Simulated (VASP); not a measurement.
# In2As2H in VASP: single point with LDA

Aim: the single point of In2As2H with LDA.

Program: VASP 6.6.1. These are calculated values, not measurements. Logs are shortened: lines on timing, memory, paths and dates and some standing lists are left out, and cuts for length are marked.

### Step 1. The cell of the first run

The cell holds a slab with vacuum, 5 atoms: a = 4.268 Å, b = 4.268 Å, c = 19.356 Å, α = 90.00°, β = 90.00°, γ = 60.00°.

### Step 2. Single point, LDA

Input file INCAR:

```
ALGO = Normal ; DIPOL = 0.5 0.5 0.495
EDIFF = 1E-6 ; ENCUT = 400
GGA = CA ; GGA_COMPAT = F
IDIPOL = 3 ; ISIF = 2
ISMEAR = 1 ; LASPH = T
LCHARG = F ; LDIPOL = T
LREAL = F ; LWAVE = F
NBANDS = 26 ; NELM = 120
NELMDL = -8 ; PREC = Accurate
SIGMA = 0.1
```

Input file KPOINTS:

```
k-points
0
Gamma
  4 4 1
```

Input file POSCAR:

```
In2As2H
1.0
    4.2680965312      0.0000000000      0.0000000000
    2.1340482656      3.6962800219      0.0000000000
    0.0000000000      0.0000000000     19.3561077810
In As H
2 2 1
Direct
    0.0000000000      0.0000000000      0.3564766263
    0.3333333333      0.3333333333      0.5365172762
    0.3333333333      0.3333333333      0.4014867888
    0.6666666667      0.6666666667      0.5815274387
    1.1381966928      0.7236066144      0.6013545161
```

Potentials or basis: VASP PAW LDA potentials, release 64 (In_d, As, H).

Started as:

```sh
$ cat potpaw_LDA.64/In_d/POTCAR potpaw_LDA.64/As/POTCAR potpaw_LDA.64/H/POTCAR > POTCAR
$ mpirun -np 1 vasp_std > vasp.out
```

OUTCAR:

```text
EDIFF = 1E-6
   ENCUT = 400
   GGA = CA
   ISIF = 2
   ISMEAR = 1
   LASPH = T
   LREAL = F
   NELM = 120
   NELMDL = -8
   PREC = Accurate

 ion  position               nearest neighbor table
   1  0.000  0.000  0.356-   3 2.61   3 2.61   3 2.61
   2  0.333  0.333  0.537-   5 1.91   3 2.61   4 2.61   4 2.61   4 2.61
   3  0.333  0.333  0.401-   2 2.61   1 2.61   1 2.61   1 2.61
   4  0.667  0.667  0.582-   2 2.61   2 2.61   2 2.61
   5  0.138  0.724  0.601-   2 1.91

  LATTYP: Found a hexagonal cell.
 ALAT       =     4.2680965313
 C/A-ratio  =     4.5350679487

  Lattice vectors:

 A1 = (  -2.1340482656,  -3.6962800219,   0.0000000000)
 A2 = (   4.2680965312,   0.0000000000,   0.0000000000)
 A3 = (   0.0000000000,   0.0000000000,  19.3561077810)

Analysis of symmetry for initial positions (statically):
=====================================================================
 Subroutine PRICEL returns:
 Original cell was already a primitive cell.

 Routine SETGRP: Setting up the symmetry group for a
 hexagonal supercell.

 Subroutine GETGRP returns: Found  2 space group operations
 (whereof  2 operations were pure point group operations)
 out of a pool of 24 trial point group operations.

The static configuration has the point symmetry C_1h.

Analysis of symmetry for dynamics (positions and initial velocities):
=====================================================================
 Subroutine PRICEL returns:
 Original cell was already a primitive cell.

 Routine SETGRP: Setting up the symmetry group for a
 hexagonal supercell.

 Subroutine GETGRP returns: Found  2 space group operations
 (whereof  2 operations were pure point group operations)
 out of a pool of 24 trial point group operations.

The dynamic configuration has the point symmetry C_1h.

 Subroutine INISYM returns: Found  2 space group operations
 (whereof  2 operations are pure point group operations),
 and found     1 'primitive' translations

----------------------------------------------------------------------------------------

                                     Primitive cell

  volume of cell :     305.3635

  direct lattice vectors                    reciprocal lattice vectors
     4.268096531  0.000000000  0.000000000     0.234296482 -0.135271137  0.000000000
[... 79 lines left out ...]
   NFREE  =      0    steps in history (QN), initial steepest desc. (CG)
   ISIF   =      2    stress and relaxation
   ISYM   =      2    0-nonsym 1-usesym 2-fastsym
   POTIM  = 0.5000    time-step for ionic-motion
   TEBEG  =    0.0;   TEEND  =   0.0 temperature during run
   PSTRESS=    0.0 pullay stress
   NELECT =      37.0000    total number of electrons
   NUPDOWN=      -1.0000    fix difference up-down
   EMIN   =  10.00;   EMAX   =-10.00  energy-range for DOS
   EFERMI =   0.00;   METHOD = LEGACY
   ISMEAR =     1;   SIGMA  =   0.10  broadening in eV -4-tet -1-fermi 0-gaus
   EFERMI_NEDOS =   21; number of points for ismear=-14 and -15
   IALGO  =     38    algorithm
   IMIX   =      4    mixing-type and parameters
     AMIX     =   0.40;   BMIX     =  1.00
     AMIX_MAG =   1.60;   BMIX_MAG =  1.00
  volume/ion in A,a.u.               =      61.07       412.14
  Fermi-wavevector in a.u.,A,eV,Ry     =   0.810096  1.530859  8.928893  0.656255
  Thomas-Fermi vector in A             =   1.919208
   LORBIT       =      0    0 simple, 1 ext, 2 COOP (PROOUT), +10 PAW based schemes
   GGA     = CA    functional components
   LHFCALC =     F    Hartree Fock is set to
   AEXX    =    0.0000 exact exchange contribution
   IVDW    =     0    specifies the selected vdW correction
   LEPSILON=     F    determine dielectric tensor
   LRPA    =     F    only Hartree local field effects (RPA)
 non-spin polarized calculation
 Methfessel and Paxton  Order N= 1 SIGMA  =   0.10
  energy-cutoff  :      400.00
  volume of cell :      305.36
 maximum number of plane-waves:      5561
 NGX is ok and might be reduce to    28

 number of electron      37.0000011 magnetization

 dipolmoment           0.000000      0.000000      0.097048 electrons x Angstroem

 Free energy of the ion-electron system (eV)
  ---------------------------------------------------
  ext. energy  EPLUGINS =         0.00000000
  ---------------------------------------------------
  free energy    TOTEN  =       -18.63819374 eV

  energy without entropy =      -18.63148546  energy(sigma->0) =      -18.63595765

 E-fermi :  -0.9419     XC(G=0):  -4.1973

 val. band max:       -0.9803145664   @ k =   0.2500   0.5000   0.0000
 cond. band min:      -0.8968425026   @ k =   0.5000   0.0000   0.0000
 fundamental gap:      0.0834720638
 Fermi energy:        -0.9419256779

 k-point     1 :       0.0000    0.0000    0.0000
  band No.  band energies     occupation
      1     -16.0580      2.00000
      2     -15.9557      2.00000
      3     -15.9256      2.00000
      4     -15.9207      2.00000
      5     -15.8989      2.00000
      6     -15.8636      2.00000
[... 192 lines left out ...]
     25       3.5892      0.00000
     26       3.8733      0.00000

------------------------ aborting loop because EDIFF is reached ----------------------------------------

 vacuum level on the upper side and lower side of the slab       (xc-potential included)         0.417        -0.631

  FORCE on cell =-STRESS in cart. coord.  units (eV):
  Direction    XX          YY          ZZ          XY          YZ          ZX
  --------------------------------------------------------------------------------------
  -------------------------------------------------------------------------------------
  Total        0.2910589      0.4147485      1.2146082      0.0000000      0.5946679      0.0000000
  in kB        1.5271242      2.1760973      6.3727906      0.0000000      3.1200962      0.0000000
  external PRESSURE =       3.3586707 kB  Pullay stress =       0.0000000 kB

 VOLUME and BASIS-vectors are now :
 -----------------------------------------------------------------------------
  energy-cutoff  :      400.00
  volume of cell :      305.36
      direct lattice vectors                 reciprocal lattice vectors
     4.268096531  0.000000000  0.000000000     0.234296482 -0.135271137  0.000000000
     2.134048266  3.696280022  0.000000000     0.000000000  0.270542273  0.000000000
     0.000000000  0.000000000 19.356107781     0.000000000  0.000000000  0.051663279

 POSITION                                       TOTAL-FORCE (eV/Angst)
 -----------------------------------------------------------------------------------
      0.00000      0.00000      6.90000         0.000000     -0.003910      0.225057
      2.13405      1.23209     10.38489         0.000000     -0.808253     -0.473624
      2.13405      1.23209      7.77122         0.000000      0.037281     -0.535692
      4.26810      2.46419     11.25611        -0.000000      0.766573      0.787230
      2.13405      2.67465     11.63988         0.000000      0.008309     -0.002971
 -----------------------------------------------------------------------------------
    total drift:                                0.000001      0.000014     -0.000486

  FREE ENERGIE OF THE ION-ELECTRON SYSTEM (eV)
  ---------------------------------------------------
  free  energy   TOTEN  =       -18.6381937371 eV

  energy  without entropy=      -18.6314854613  energy(sigma->0) =      -18.63595765

 vacuum level on the upper side and lower side of the slab         3.878         2.791
```

OSZICAR:

```text
N       E                     dE             d eps       ncg     rms          rms(c)
DAV:   1     0.258701765531E+03    0.25870E+03   -0.13553E+04   388   0.968E+02
DAV:   2     0.566514201672E+01   -0.25304E+03   -0.24877E+03   428   0.276E+02
DAV:   3    -0.185895849081E+02   -0.24255E+02   -0.24085E+02   460   0.117E+02
[... 22 lines left out ...]
DAV:  26    -0.186381830357E+02   -0.13871E-04   -0.12151E-06   340   0.709E-03    0.142E-03
DAV:  27    -0.186381881546E+02   -0.51189E-05   -0.25414E-07   334   0.330E-03    0.214E-03
DAV:  28    -0.186381913921E+02   -0.32375E-05   -0.16060E-07   286   0.423E-03    0.403E-04
DAV:  29    -0.186381934581E+02   -0.20659E-05   -0.14838E-07   300   0.299E-03    0.128E-03
DAV:  30    -0.186381937371E+02   -0.27905E-06   -0.26779E-08   326   0.168E-03
   1 F= -.18638194E+02 E0= -.18635958E+02  d E =-.670828E-02
```

stdout:

```text
POSCAR found type information on POSCAR InAsH
 POSCAR found :  3 types and       5 ions
 scaLAPACK will be used
 LDA part: xc-table for (Slater(with rela. corr.)+CA(PZ))
 , standard interpolation
 POSCAR, INCAR and KPOINTS ok, starting setup
 FFT: planning ... GRIDC
 FFT: planning ... GRID_SOFT
 FFT: planning ... GRID
 WAVECAR not read
 entering main loop
```

It took 88 s on 1 thread of Intel Xeon (Emerald Rapids), shared host; peak memory 0.26 GiB.

What came out:

```yaml
Free_energy: -18.6382 eV
Largest_force: 1.099 eV/Å
Band_gap_on_the_k_mesh: zero (an odd number of electrons rules out a gap without spin polarisation)
```

Forces in eV/Å, atoms in the order of the input:
```
In   0.000 -0.004  0.225
In   0.000 -0.808 -0.474
As   0.000  0.037 -0.536
As   0.000  0.767  0.787
H    0.000  0.008 -0.003
```

Caveat: the k points lie up to 0.42 Å⁻¹ apart, too coarse for converged energies and pressures of a metal; spin-orbit coupling is left out, which moves the levels of the heavy elements; an odd number of electrons without spin polarisation forces a metal; a magnetic or distorted state may lie lower.

The gap in the log of VASP goes by the Fermi energy; the results here count the filled bands.